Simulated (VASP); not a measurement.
# Ga4AsP3 (P3m1) in VASP: a series of runs

The runs below take Ga4AsP3 through single point, with PBE.

Everything below comes from runs of VASP 6.6.1. Logs are shortened: lines on timing, memory, paths and dates and some standing lists are left out, and cuts for length are marked.

### Step 1. The cell of the first run

The structure is trigonal, space group P3m1 (No. 156). The conventional cell has a = 3.879 Å, b = 3.879 Å, c = 12.801 Å, α = 90.00°, β = 90.00°, γ = 120.00°. P (site symmetry 3m) has 4 Ga at 2.37 Å within 3.1 Å. Within 3.1 Å of P (site symmetry 3m) lie 4 Ga at 2.37 Å. Within 3.1 Å of P (site symmetry 3m) lie 4 Ga at 2.37 Å. As (site symmetry 3m) has 4 Ga at 2.41 to 2.45 Å within 3.2 Å. Within 3.1 Å of Ga (site symmetry 3m) lie 4 P at 2.37 Å. Within 3.1 Å of Ga (site symmetry 3m) lie 1 P at 2.37 Å and 3 As at 2.41 Å. Ga (site symmetry 3m) has 4 P at 2.37 Å within 3.1 Å. Ga (site symmetry 3m) has 3 P at 2.37 Å and 1 As at 2.45 Å within 3.1 Å.

### Step 2. Single point, PBE

INCAR

```
SYSTEM = Ga4AsP3
PREC = Accurate
ENCUT = 520
EDIFF = 1E-6
ISMEAR = -1
SIGMA = 0.02
LREAL = .False.
LASPH = .True.
NELM = 60
ALGO = Normal
ISIF = 2
LWAVE = .False.
LCHARG = .False.
GGA = PE
NBANDS = 46
```

KPOINTS

```
regular mesh
0
Gamma
  12 12 2
  0 0 0
```

POSCAR

```
Ga4AsP3
1.0
    3.8791059595      0.0000000000      0.0000000000
   -1.9395529798      3.3594043049      0.0000000000
    0.0000000000      0.0000000000     12.8007804358
P As Ga
3 1 4
Direct
    0.6666666667      0.3333333333     -0.0033836958
    0.6666666667      0.3333333333      0.5030265244
    0.3333333333      0.6666666667      0.7497448543
    0.3333333333      0.6666666667      0.2492323969
    0.6666666667      0.3333333333      0.8112019483
    0.6666666667      0.3333333333      0.3182382251
    0.3333333333      0.6666666667      0.5644023799
    0.3333333333      0.6666666667      0.0575373670
```

Potentials or basis: VASP PAW PBE potentials, release 64 (P, As, Ga_d).

Started as:

```bash
$ cat potpaw_PBE.64/P/POTCAR potpaw_PBE.64/As/POTCAR potpaw_PBE.64/Ga_d/POTCAR > POTCAR
$ mpirun -np 1 vasp_std > vasp.out
```

OUTCAR:

```text
SYSTEM = Ga4AsP3
   PREC = Accurate
   ENCUT = 520
   EDIFF = 1E-6
   ISMEAR = -1
   LREAL = .False.
   LASPH = .True.
   NELM = 60
   ISIF = 2
   GGA = PE

 ion  position               nearest neighbor table
   1  0.667  0.333  0.997-   8 2.37   8 2.37   8 2.37   5 2.37
   2  0.667  0.333  0.503-   6 2.37   7 2.37   7 2.37   7 2.37
   3  0.333  0.667  0.750-   7 2.37   5 2.37   5 2.37   5 2.37
   4  0.333  0.667  0.249-   6 2.41   6 2.41   6 2.41   8 2.45
   5  0.667  0.333  0.811-   1 2.37   3 2.37   3 2.37   3 2.37
   6  0.667  0.333  0.318-   2 2.37   4 2.41   4 2.41   4 2.41
   7  0.333  0.667  0.564-   3 2.37   2 2.37   2 2.37   2 2.37
   8  0.333  0.667  0.058-   1 2.37   1 2.37   1 2.37   4 2.45

  LATTYP: Found a hexagonal cell.
 ALAT       =     3.8791059595
 C/A-ratio  =     3.2999305947

  Lattice vectors:

 A1 = (   3.8791059595,   0.0000000000,   0.0000000000)
 A2 = (  -1.9395529798,   3.3594043049,   0.0000000000)
 A3 = (   0.0000000000,   0.0000000000,  12.8007804358)

Analysis of symmetry for initial positions (statically):
=====================================================================
 Subroutine PRICEL returns:
 Original cell was already a primitive cell.

 Routine SETGRP: Setting up the symmetry group for a
 hexagonal supercell.

 Subroutine GETGRP returns: Found  6 space group operations
 (whereof  6 operations were pure point group operations)
 out of a pool of 24 trial point group operations.

The static configuration has the point symmetry C_3v.

Analysis of symmetry for dynamics (positions and initial velocities):
=====================================================================
 Subroutine PRICEL returns:
 Original cell was already a primitive cell.

 Routine SETGRP: Setting up the symmetry group for a
 hexagonal supercell.

 Subroutine GETGRP returns: Found  6 space group operations
 (whereof  6 operations were pure point group operations)
 out of a pool of 24 trial point group operations.

The dynamic configuration has the point symmetry C_3v.

 Subroutine INISYM returns: Found  6 space group operations
 (whereof  6 operations are pure point group operations),
 and found     1 'primitive' translations

----------------------------------------------------------------------------------------

                                     Primitive cell
[... 106 lines left out ...]
   NSW    =      0    number of steps for IOM
   IBRION =     -1    ionic relax: 0-MD 1-quasi-New 2-CG
   NFREE  =      0    steps in history (QN), initial steepest desc. (CG)
   ISIF   =      2    stress and relaxation
   ISYM   =      2    0-nonsym 1-usesym 2-fastsym
   POTIM  = 0.5000    time-step for ionic-motion
   TEBEG  =    0.0;   TEEND  =   0.0 temperature during run
   PSTRESS=    0.0 pullay stress
   NELECT =      72.0000    total number of electrons
   NUPDOWN=      -1.0000    fix difference up-down
   EMIN   =  10.00;   EMAX   =-10.00  energy-range for DOS
   EFERMI =   0.00;   METHOD = LEGACY
   ISMEAR =    -1;   SIGMA  =   0.02  broadening in eV -4-tet -1-fermi 0-gaus
   EFERMI_NEDOS =   21; number of points for ismear=-14 and -15
   IALGO  =     38    algorithm
   IMIX   =      4    mixing-type and parameters
     AMIX     =   0.40;   BMIX     =  1.00
     AMIX_MAG =   1.60;   BMIX_MAG =  1.00
  volume/ion in A,a.u.               =      20.85       140.71
  Fermi-wavevector in a.u.,A,eV,Ry     =   1.237207  2.337981 20.826166  1.530680
  Thomas-Fermi vector in A             =   2.371783
   LORBIT       =      0    0 simple, 1 ext, 2 COOP (PROOUT), +10 PAW based schemes
   GGA     = PE    functional components
   LHFCALC =     F    Hartree Fock is set to
   AEXX    =    0.0000 exact exchange contribution
   IVDW    =     0    specifies the selected vdW correction
   LEPSILON=     F    determine dielectric tensor
   LRPA    =     F    only Hartree local field effects (RPA)
 non-spin polarized calculation
  energy-cutoff  :      520.00
  volume of cell :      166.81
 maximum number of plane-waves:      4521
 NGX is ok and might be reduce to    30
   NGX = 15   NGY = 15   NGZ = 47

 number of electron      72.0000020 magnetization

 Free energy of the ion-electron system (eV)
  ---------------------------------------------------
  ext. energy  EPLUGINS =         0.00000000
  ---------------------------------------------------
  free energy    TOTEN  =       -35.46995839 eV

  energy without entropy =      -35.46995839  energy(sigma->0) =      -35.46995839

 E-fermi :   5.0837     XC(G=0):  -9.7586

 val. band max:        4.6759176704   @ k =   0.0000   0.0000   0.0000
 cond. band min:       5.6999495380   @ k =   0.0000   0.0000   0.0000
 fundamental gap:      1.0240318676
 Fermi energy:         5.0837134618

 k-point     1 :       0.0000    0.0000    0.0000
  band No.  band energies     occupation
      1     -10.2894      2.00000
      2     -10.2580      2.00000
      3     -10.2266      2.00000
      4     -10.2195      2.00000
      5     -10.2195      2.00000
      6     -10.1988      2.00000
[... 1165 lines left out ...]
     45       9.8412      0.00000
     46       9.8748      0.00000

 [... further k-points ...]

------------------------ aborting loop because EDIFF is reached ----------------------------------------

  FORCE on cell =-STRESS in cart. coord.  units (eV):
  Direction    XX          YY          ZZ          XY          YZ          ZX
  --------------------------------------------------------------------------------------
  -------------------------------------------------------------------------------------
  Total        2.7127828      2.7127828      2.6423773     -0.0000000     -0.0000000     -0.0000000
  in kB       26.0552499     26.0552499     25.3790318     -0.0000000     -0.0000000     -0.0000000
  external PRESSURE =      25.8298439 kB  Pullay stress =       0.0000000 kB

 VOLUME and BASIS-vectors are now :
 -----------------------------------------------------------------------------
  energy-cutoff  :      520.00
  volume of cell :      166.81
      direct lattice vectors                 reciprocal lattice vectors
     3.879105959  0.000000000  0.000000000     0.257791360  0.148835911  0.000000000
    -1.939552980  3.359404305  0.000000000     0.000000000  0.297671822  0.000000000
     0.000000000  0.000000000 12.800780436     0.000000000  0.000000000  0.078120237

 POSITION                                       TOTAL-FORCE (eV/Angst)
 -----------------------------------------------------------------------------------
      1.93955      1.11980     12.75747        -0.000000      0.000000     -0.002608
      1.93955      1.11980      6.43913        -0.000000      0.000000      0.016708
     -0.00000      2.23960      9.59732        -0.000000      0.000000      0.009219
     -0.00000      2.23960      3.19037        -0.000000      0.000000     -0.038842
      1.93955      1.11980     10.38402         0.000000     -0.000000     -0.009561
      1.93955      1.11980      4.07370         0.000000      0.000000      0.082688
     -0.00000      2.23960      7.22479        -0.000000      0.000000     -0.003766
     -0.00000      2.23960      0.73652        -0.000000     -0.000000     -0.053838
 -----------------------------------------------------------------------------------
    total drift:                                0.000000     -0.000001     -0.000113

  FREE ENERGIE OF THE ION-ELECTRON SYSTEM (eV)
  ---------------------------------------------------
  free  energy   TOTEN  =       -35.4699583890 eV

  energy  without entropy=      -35.4699583890  energy(sigma->0) =      -35.46995839
```

OSZICAR:

```text
N       E                     dE             d eps       ncg     rms          rms(c)
DAV:   1     0.651877550002E+03    0.65188E+03   -0.32849E+04  3804   0.232E+03
DAV:   2     0.716699773941E+02   -0.58021E+03   -0.55864E+03  3688   0.613E+02
DAV:   3    -0.299330537956E+02   -0.10160E+03   -0.98596E+02  4092   0.176E+02
DAV:   4    -0.362659046854E+02   -0.63329E+01   -0.62948E+01  4448   0.440E+01
DAV:   5    -0.364460835879E+02   -0.18018E+00   -0.17997E+00  4760   0.735E+00    0.793E+00
DAV:   6    -0.355565832596E+02    0.88950E+00   -0.16853E+00  5154   0.145E+01    0.478E+00
DAV:   7    -0.354720793169E+02    0.84504E-01   -0.95947E-01  4220   0.470E+00    0.164E+00
DAV:   8    -0.354688621325E+02    0.32172E-02   -0.18889E-01  4666   0.688E+00    0.245E-01
DAV:   9    -0.354689847018E+02   -0.12257E-03   -0.24332E-02  4268   0.270E+00    0.123E-01
DAV:  10    -0.354694415571E+02   -0.45686E-03   -0.56497E-03  4592   0.928E-01    0.789E-02
DAV:  11    -0.354698024483E+02   -0.36089E-03   -0.16059E-03  3922   0.427E-01    0.403E-02
DAV:  12    -0.354699313549E+02   -0.12891E-03   -0.33849E-04  4548   0.452E-01    0.179E-02
DAV:  13    -0.354699465527E+02   -0.15198E-04   -0.10141E-04  4518   0.104E-01    0.845E-03
DAV:  14    -0.354699581790E+02   -0.11626E-04   -0.35529E-05  3874   0.541E-02    0.347E-03
DAV:  15    -0.354699583890E+02   -0.21005E-06   -0.42419E-06  4102   0.433E-02
   1 F= -.35469958E+02 E0= -.35469958E+02  d E =-.855134E-11
```

Run time: 5 min. Hardware: 1 thread of Intel Xeon (Emerald Rapids), shared host; peak memory 0.42 GiB.

What came out:

| Item | Value |
| --- | --- |
| Free energy | -35.4700 eV |
| Pressure | 2.6 GPa |
| Largest force | 0.083 eV/Å |
| Band gap on the k mesh | 1.02 eV |

Forces in eV/Å, atoms in the order of the input:
```
P    0.000  0.000 -0.003
P    0.000  0.000  0.017
P    0.000  0.000  0.009
As   0.000  0.000 -0.039
Ga   0.000  0.000 -0.010
Ga   0.000  0.000  0.083
Ga   0.000  0.000 -0.004
Ga   0.000  0.000 -0.054
```

### Step 3. Single point, PBE

This run uses another cell than the first one, of 21.54 Å³/atom.

INCAR

```
SYSTEM = Ga4AsP3
PREC = Accurate
ENCUT = 520
EDIFF = 1E-6
ISMEAR = -1
SIGMA = 0.02
LREAL = .False.
LASPH = .True.
NELM = 80
ALGO = Normal
ISIF = 2
LWAVE = .False.
LCHARG = .True.
GGA = PE
LELF = .True.
LVHAR = .True.
NBANDS = 46
```

KPOINTS

```
Automatic mesh
0
Gamma
  12 12 2
  0 0 0
```

POSCAR

```
Ga4AsP3
1.0
    3.9224929522      0.0000000000      0.0000000000
   -1.9612464761      3.3969785428      0.0000000000
    0.0000000000      0.0000000000     12.9315938136
P As Ga
3 1 4
Direct
    0.6666666667      0.3333333333     -0.0036262678
    0.6666666667      0.3333333333      0.5034310153
    0.3333333333      0.6666666667      0.7498355361
    0.3333333333      0.6666666667      0.2492543438
    0.6666666667      0.3333333333      0.8109597763
    0.6666666667      0.3333333333      0.3185782833
    0.3333333333      0.6666666667      0.5645116430
    0.3333333333      0.6666666667      0.0570556700
```

Potentials or basis: VASP PAW PBE potentials, release 64 (P, As, Ga_d).

Started as:

```bash
$ cat potpaw_PBE.64/P/POTCAR potpaw_PBE.64/As/POTCAR potpaw_PBE.64/Ga_d/POTCAR > POTCAR
$ mpirun -np 1 vasp_std > vasp.out
```

OUTCAR:

```text
SYSTEM = Ga4AsP3
   PREC = Accurate
   ENCUT = 520
   EDIFF = 1E-6
   ISMEAR = -1
   LREAL = .False.
   LASPH = .True.
   NELM = 80
   ISIF = 2
   GGA = PE

 ion  position               nearest neighbor table
   1  0.667  0.333  0.996-   8 2.40   8 2.40   8 2.40   5 2.40
   2  0.667  0.333  0.503-   6 2.39   7 2.40   7 2.40   7 2.40
   3  0.333  0.667  0.750-   7 2.40   5 2.40   5 2.40   5 2.40
   4  0.333  0.667  0.249-   6 2.44   6 2.44   6 2.44   8 2.49
   5  0.667  0.333  0.811-   1 2.40   3 2.40   3 2.40   3 2.40
   6  0.667  0.333  0.319-   2 2.39   4 2.44   4 2.44   4 2.44
   7  0.333  0.667  0.565-   3 2.40   2 2.40   2 2.40   2 2.40
   8  0.333  0.667  0.057-   1 2.40   1 2.40   1 2.40   4 2.49

  LATTYP: Found a hexagonal cell.
 ALAT       =     3.9224929522
 C/A-ratio  =     3.2967793623

  Lattice vectors:

 A1 = (   3.9224929522,   0.0000000000,   0.0000000000)
 A2 = (  -1.9612464761,   3.3969785428,   0.0000000000)
 A3 = (   0.0000000000,   0.0000000000,  12.9315938136)

Analysis of symmetry for initial positions (statically):
[... 193 lines left out ...]
  band No.  band energies     occupation
      1     -10.5519      2.00000
      2     -10.5239      2.00000
      3     -10.4964      2.00000
      4     -10.4906      2.00000
      5     -10.4906      2.00000
      6     -10.4731      2.00000
[... 1165 lines left out ...]
     45       9.4272      0.00000
     46       9.5229      0.00000

 [... further k-points ...]

------------------------ aborting loop because EDIFF is reached ----------------------------------------

  FORCE on cell =-STRESS in cart. coord.  units (eV):
  Direction    XX          YY          ZZ          XY          YZ          ZX
  --------------------------------------------------------------------------------------
  -------------------------------------------------------------------------------------
  Total        0.0647718      0.0647718      0.0688307      0.0000000      0.0000000     -0.0000000
  in kB        0.6022673      0.6022673      0.6400084      0.0000000      0.0000000     -0.0000000
  external PRESSURE =       0.6148476 kB  Pullay stress =       0.0000000 kB

 VOLUME and BASIS-vectors are now :
 -----------------------------------------------------------------------------
  energy-cutoff  :      520.00
  volume of cell :      172.31
      direct lattice vectors                 reciprocal lattice vectors
     3.922492952  0.000000000  0.000000000     0.254939910  0.147189626  0.000000000
    -1.961246476  3.396978543  0.000000000     0.000000000  0.294379251  0.000000000
     0.000000000  0.000000000 12.931593814     0.000000000  0.000000000  0.077329988

 POSITION                                       TOTAL-FORCE (eV/Angst)
 -----------------------------------------------------------------------------------
      1.96125      1.13233     12.88470        -0.000000      0.000000     -0.003645
      1.96125      1.13233      6.51017        -0.000000      0.000000     -0.001984
     -0.00000      2.26465      9.69657        -0.000000      0.000000     -0.001076
     -0.00000      2.26465      3.22326        -0.000000      0.000000      0.002110
      1.96125      1.13233     10.48700        -0.000000     -0.000000      0.002124
      1.96125      1.13233      4.11972         0.000000     -0.000000      0.015131
     -0.00000      2.26465      7.30004         0.000000      0.000000      0.001339
     -0.00000      2.26465      0.73782        -0.000000      0.000000     -0.013999
 -----------------------------------------------------------------------------------
    total drift:                                0.000000     -0.000001     -0.000494

  FREE ENERGIE OF THE ION-ELECTRON SYSTEM (eV)
  ---------------------------------------------------
  free  energy   TOTEN  =       -35.5143413322 eV

  energy  without entropy=      -35.5143413322  energy(sigma->0) =      -35.51434133
```

Run time: 6.6 min. Hardware: 1 thread of Intel Xeon (Emerald Rapids), shared host; peak memory 0.43 GiB.

Results:

| Property | Result |
| --- | --- |
| Free energy | -35.5143 eV |
| Pressure | 0.1 GPa |
| Largest force | 0.015 eV/Å |
| Band gap on the k mesh | 0.91 eV |

Forces on the atoms (eV/Å):
```
P    0.000  0.000 -0.004
P    0.000  0.000 -0.002
P    0.000  0.000 -0.001
As   0.000  0.000  0.002
Ga   0.000  0.000  0.002
Ga   0.000  0.000  0.015
Ga   0.000  0.000  0.001
Ga   0.000  0.000 -0.014
```

A k mesh can miss the band edges.
